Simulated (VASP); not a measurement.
A run of VASP 6.6.1 is set up as follows.

Contents of INCAR:

```
SYSTEM = Ni
ALGO = Normal
EDIFF = 1E-6
ENCUT = 520
GGA = RP
ISIF = 2
ISMEAR = -1
LASPH = .True.
LCHARG = .True.
LELF = .True.
LREAL = .False.
LVHAR = .True.
LWAVE = .False.
NBANDS = 17
NELM = 80
PREC = Accurate
SIGMA = 0.1
```

Contents of KPOINTS:

```
k-points
0
Gamma
  25 25 23
  0 0 0
```

File POSCAR:

```
Ni
1.0
   -3.0129728958      3.0132876836      1.2451020581
    3.0132876836     -3.0129728958      1.2451020581
    1.5698009470      1.5698009470     -1.2445255238
Ni
2
Direct
    0.0000228530      0.9999771470      0.0000000000
    0.7499771470      0.2500228530      0.5000000000
```

Potentials or basis: VASP PAW PBE potentials, release 64 (Ni).

Command:

```bash
$ cat potpaw_PBE.64/Ni/POTCAR > POTCAR
$ mpirun -np 1 vasp_std > vasp.out
```

What does it give for the band gap on the k mesh?

Zero (bands 10 and 11 overlap by 0.67 eV).

Predict the pressure.

-5.9 GPa.

Stress tensor (GPa, compression positive):
```
-6.00 -0.01 -0.02
-0.01 -6.00 -0.02
-0.02 -0.02 -5.72
```

Caveat: the cell stands under tension; the PAW data sets were made with another functional, which shifts forces and pressure a little; the run has no spin polarisation. Spin polarisation is off, so any magnetic state and its effect on volume and gap are missing.

Run time: the RPBE single point behind this (2 atoms in its input) took 35 min of wall time on one MPI rank of virtual AMD Turin. The host was shared with other jobs.
